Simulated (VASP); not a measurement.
# Rh in VASP: further runs, part 2 of 2

VASP 6.6.1. The steps go on from the part before.

**3. Single point, PBEsol**

The input, INCAR:

```
ALGO     = Fast           # electronic algorithm
EDIFF    = 1E-6           # SCF threshold, eV
ENCUT    = 520            # plane-wave cutoff, eV
GGA      = PS             # functional
ISIF     = 2              # what is computed and relaxed
ISMEAR   = 0              # smearing method
LASPH    = T              # aspherical terms in the spheres
LCHARG   = T              # write CHGCAR
LELF     = T              # ELF
LREAL    = F              # projectors in reciprocal space
LVHAR    = T            
LWAVE    = F              # write WAVECAR
NBANDS   = 14             # bands
NELM     = 100            # most SCF steps
PREC     = Accurate       # precision mode
SIGMA    = 0.15           # smearing width, eV
```

The input, KPOINTS:

```
k-points
0
Gamma
  16 16 16
```

The input, POSCAR:

```
Rh
1.0
    0.0038450800      1.8815739444      1.8808087311
    1.9335815473      0.0192579350      1.8653958761
    1.9406607778      1.8732403199      0.0121787045
Rh
1
Direct
    0.0000000000      0.0000000000      0.0000000000
```

Potentials or basis: VASP PAW PBE potentials, release 64 (Rh_pv).

Launch:

```sh
cat potpaw_PBE.64/Rh_pv/POTCAR > POTCAR
mpirun -np 1 vasp_std > vasp.out
```

OUTCAR:

```text
EDIFF = 1E-6
   ENCUT = 520
   GGA = PS
   ISIF = 2
   ISMEAR = 0
   LASPH = T
   LREAL = F
   NELM = 100
   PREC = Accurate

 ion  position               nearest neighbor table
   1  0.000  0.000  0.000-

  LATTYP: Found a triclinic cell.
 ALAT       =     2.6818540803
 B/A-ratio  =     0.9920036875
 C/A-ratio  =     0.9774564469
 COS(alpha) =     0.0004136992
 COS(beta)  =     0.4851179875
 COS(gamma) =     0.4941469335

  Lattice vectors:

 A1 = (  -1.9297364673,   1.8623160094,   0.0154128550)
 A2 = (   0.0038450800,   1.8815739444,   1.8808087311)
 A3 = (   0.0070792305,   1.8539823849,  -1.8532171716)

Analysis of symmetry for initial positions (statically):
=====================================================================
 Subroutine PRICEL returns:
 Original cell was already a primitive cell.

 Routine SETGRP: Setting up the symmetry group for a
 triclinic supercell.

 Subroutine GETGRP returns: Found  2 space group operations
 (whereof  2 operations were pure point group operations)
 out of a pool of  2 trial point group operations.

The static configuration has the point symmetry S_2 .

Analysis of symmetry for dynamics (positions and initial velocities):
=====================================================================
 Subroutine PRICEL returns:
 Original cell was already a primitive cell.

 Routine SETGRP: Setting up the symmetry group for a
 triclinic supercell.

 Subroutine GETGRP returns: Found  2 space group operations
 (whereof  2 operations were pure point group operations)
 out of a pool of  2 trial point group operations.

The dynamic configuration has the point symmetry S_2 .

 Subroutine INISYM returns: Found  2 space group operations
 (whereof  2 operations are pure point group operations),
 and found     1 'primitive' translations

----------------------------------------------------------------------------------------

                                     Primitive cell

  volume of cell :      13.4959

  direct lattice vectors                    reciprocal lattice vectors
     0.003845080  1.881573944  1.880808731    -0.258901646  0.266493001  0.265614043
     1.933581547  0.019257935  1.865395876     0.259360408 -0.270450719  0.270030523
     1.940660778  1.873240320  0.012178705     0.257387074  0.268936148 -0.269571761

  length of vectors
     2.660409137  2.686784368  2.697284166     0.456726835  0.461874329  0.459612545

  position of ions in fractional coordinates (direct lattice)
     0.000000000  0.000000000  0.000000000

  ion indices of the primitive-cell ions
   primitive index   ion index
                 1           1

----------------------------------------------------------------------------------------

 KPOINTS: k-points

Automatic generation of k-mesh.
 Grid dimensions read from file:
 generate k-points for:   16   16   16

 Generating k-lattice:

  Cartesian coordinates                     Fractional coordinates (reciprocal lattice)
    -0.016181353  0.016655813  0.016600878     0.062500000  0.000000000  0.000000000
     0.016210025 -0.016903170  0.016876908    -0.000000000  0.062500000 -0.000000000
     0.016086692  0.016808509 -0.016848235     0.000000000  0.000000000  0.062500000

  Length of vectors
     0.028545427  0.028867146  0.028725784

  Shift w.r.t. Gamma in fractional coordinates (k-lattice)
     0.000000000  0.000000000  0.000000000

 Subroutine IBZKPT returns following result:
 ===========================================

 Found   2052 irreducible k-points:

 Following reciprocal coordinates:
            Coordinates               Weight
  0.000000  0.000000  0.000000      1.000000
  0.062500  0.000000  0.000000      2.000000
  0.125000  0.000000  0.000000      2.000000
  0.187500  0.000000  0.000000      2.000000
  0.250000  0.000000  0.000000      2.000000
  0.312500  0.000000 -0.000000      2.000000
[... 16 lines left out ...]
 -0.187500  0.062500  0.000000      2.000000
 -0.125000  0.062500 -0.000000      2.000000
 [... further k-points ...]
   k-points           NKPTS =   2052   k-points in BZ     NKDIM =   2052   number of bands    NBANDS=     14
   number of dos      NEDOS =    301   number of ions     NIONS =      1
   total plane-waves  NPLWV =   8000
   dimension x,y,z NGX =    20 NGY =   20 NGZ =   20
   dimension x,y,z NGXF=    40 NGYF=   40 NGZF=   40
   ions per type =               1
   NGX,Y,Z   is equivalent  to a cutoff of  12.50, 12.38, 12.33 a.u.
   NGXF,Y,Z  is equivalent  to a cutoff of  25.00, 24.75, 24.65 a.u.
 SYSTEM =  unknown system
   PREC   = accura    normal or accurate (medium, high low for compatibility)
   ISTART =      0    job   : 0-new  1-cont  2-samecut
   ICHARG =      2    charge: 1-file 2-atom 10-const
   ISPIN  =      1    spin polarized calculation?
   LNONCOLLINEAR =      F non collinear calculations
   LSORBIT =      F    spin-orbit coupling
   LASPH  =      T    aspherical Exc in radial PAW
   ENCUT  =  520.0 eV  38.22 Ry    6.18 a.u.   4.95  5.00  5.02*2*pi/ulx,y,z
   NELM   =    100;   NELMIN=  2; NELMDL= -5     # of ELM steps
   EDIFF  = 0.1E-05   stopping-criterion for ELM
   LREAL  =      F    real-space projection
   EDIFFG = 0.1E-04   stopping-criterion for IOM
   NSW    =      0    number of steps for IOM
   IBRION =     -1    ionic relax: 0-MD 1-quasi-New 2-CG
   NFREE  =      0    steps in history (QN), initial steepest desc. (CG)
   ISIF   =      2    stress and relaxation
   ISYM   =      2    0-nonsym 1-usesym 2-fastsym
   POTIM  = 0.5000    time-step for ionic-motion
   TEBEG  =    0.0;   TEEND  =   0.0 temperature during run
   PSTRESS=    0.0 pullay stress
   NELECT =      15.0000    total number of electrons
   NUPDOWN=      -1.0000    fix difference up-down
   EMIN   =  10.00;   EMAX   =-10.00  energy-range for DOS
   EFERMI =   0.00;   METHOD = LEGACY
   ISMEAR =     0;   SIGMA  =   0.15  broadening in eV -4-tet -1-fermi 0-gaus
   EFERMI_NEDOS =   21; number of points for ismear=-14 and -15
   IALGO  =     68    algorithm
   IMIX   =      4    mixing-type and parameters
     AMIX     =   0.40;   BMIX     =  1.00
     AMIX_MAG =   1.60;   BMIX_MAG =  1.00
  volume/ion in A,a.u.               =      13.50        91.07
  Fermi-wavevector in a.u.,A,eV,Ry     =   1.695789  3.204576 39.126264  2.875699
  Thomas-Fermi vector in A             =   2.776769
   LORBIT       =      0    0 simple, 1 ext, 2 COOP (PROOUT), +10 PAW based schemes
   GGA     = PS    functional components
   LHFCALC =     F    Hartree Fock is set to
   AEXX    =    0.0000 exact exchange contribution
   IVDW    =     0    specifies the selected vdW correction
   LEPSILON=     F    determine dielectric tensor
   LRPA    =     F    only Hartree local field effects (RPA)
 non-spin polarized calculation
 RMM-DIIS sequential band-by-band and
 Gauss-broadening in eV      SIGMA  =   0.15
  energy-cutoff  :      520.00
  volume of cell :       13.50
 maximum number of plane-waves:       376
   NGX =  9   NGY =  9   NGZ =  9

 number of electron      15.0000002 magnetization

 Free energy of the ion-electron system (eV)
  ---------------------------------------------------
  ext. energy  EPLUGINS =         0.00000000
  ---------------------------------------------------
  free energy    TOTEN  =        -8.13315030 eV

  energy without entropy =       -8.11739749  energy(sigma->0) =       -8.12527389

 E-fermi :  12.0925     XC(G=0): -14.3372

 val. band max:       12.0910563742   @ k =  -0.0000  -0.3750   0.2500
 cond. band min:      12.0926523999   @ k =   0.4375   0.3750   0.3750
 fundamental gap:      0.0015960257
 Fermi energy:        12.0925067018

 k-point     1 :       0.0000    0.0000    0.0000
  band No.  band energies     occupation
      1     -34.2742      2.00000
      2     -34.2599      2.00000
      3     -34.2508      2.00000
      4       3.9074      2.00000
      5       8.6405      2.00000
      6       8.9644      2.00000
      7       9.1566      2.00000
      8      10.8413      2.00000
      9      11.3321      2.00000
     10      28.0364      0.00000
     11      32.4214      0.00000
     12      32.8411      0.00000
     13      33.7127      0.00000
     14      34.2103      0.00000
[... 377 lines left out ...]
      1     -34.4327      2.00000
      2     -34.3017      2.00000
      3     -34.2799      2.00000
      4       4.8474      2.00000
      5       8.4478      2.00000
      6       9.1234      2.00000
      7       9.4844      2.00000
      8      10.6006      2.00000
      9      11.3176      2.00000
     10      29.2869      0.00000
     11      30.3700      0.00000
     12      32.4238      0.00000
     13      34.2479      0.00000
     14      35.2589      0.00000

 [... further k-points ...]

------------------------ aborting loop because EDIFF is reached ----------------------------------------

  FORCE on cell =-STRESS in cart. coord.  units (eV):
  Direction    XX          YY          ZZ          XY          YZ          ZX
  --------------------------------------------------------------------------------------
  -------------------------------------------------------------------------------------
  Total       -0.4938834      0.2937177      0.3005623     -0.0957900     -0.2900108      0.0297022
  in kB      -58.6319672     34.8690586     35.6816131    -11.3718267    -34.4289787      3.5261300
  external PRESSURE =       3.9729015 kB  Pullay stress =       0.0000000 kB

 VOLUME and BASIS-vectors are now :
 -----------------------------------------------------------------------------
  energy-cutoff  :      520.00
  volume of cell :       13.50
      direct lattice vectors                 reciprocal lattice vectors
     0.003845080  1.881573944  1.880808731    -0.258901646  0.266493001  0.265614043
     1.933581547  0.019257935  1.865395876     0.259360408 -0.270450719  0.270030523
     1.940660778  1.873240320  0.012178705     0.257387074  0.268936148 -0.269571761

 POSITION                                       TOTAL-FORCE (eV/Angst)
 -----------------------------------------------------------------------------------
      0.00000      0.00000      0.00000        -0.000000      0.000000     -0.000000
 -----------------------------------------------------------------------------------
    total drift:                                0.000000      0.000000      0.000000

  FREE ENERGIE OF THE ION-ELECTRON SYSTEM (eV)
  ---------------------------------------------------
  free  energy   TOTEN  =        -8.1331503021 eV

  energy  without entropy=       -8.1173974851  energy(sigma->0) =       -8.12527389
```

Run time: 4.4 min. Hardware: 1 thread of Intel Xeon 8481C, shared host; peak memory 0.44 GiB.

What came out:

```
Free energy            : -8.1332 eV
Pressure               : 0.4 GPa
Band gap on the k mesh : zero (an odd number of electrons rules out a gap without spin polarisation)
```

Levels at points of the mesh, in eV from the Fermi level:
| k point | band 5 | band 6 | band 7 | band 8 | band 9 | band 10 |
| --- | --- | --- | --- | --- | --- | --- |
| (0.00, 0.00, 0.00) | -3.45 | -3.13 | -2.94 | -1.25 | -0.76 | 15.94 |
| (0.50, 0.00, 0.00) | -3.54 | -2.94 | 0.55 | 0.58 | 0.65 | 8.71 |
| (0.00, 0.50, 0.00) | -3.41 | -3.13 | 0.50 | 0.76 | 0.76 | 8.98 |
| (0.50, 0.50, 0.00) | -6.14 | 0.56 | 0.86 | 1.23 | 3.48 | 12.82 |
| (0.00, 0.00, 0.50) | -3.35 | -3.15 | 0.46 | 0.68 | 0.76 | 8.87 |
| (0.50, 0.00, 0.50) | -6.14 | 0.56 | 0.86 | 1.23 | 3.47 | 12.81 |
| (0.00, 0.50, 0.50) | -6.12 | 0.62 | 1.01 | 1.01 | 2.71 | 11.81 |
| (0.50, 0.50, 0.50) | -3.52 | -2.95 | 0.53 | 0.54 | 0.65 | 8.65 |

Caveat: the stress differs along the axes, from -6 to 4 GPa; the PAW data sets were made with another functional, which shifts forces and pressure a little.
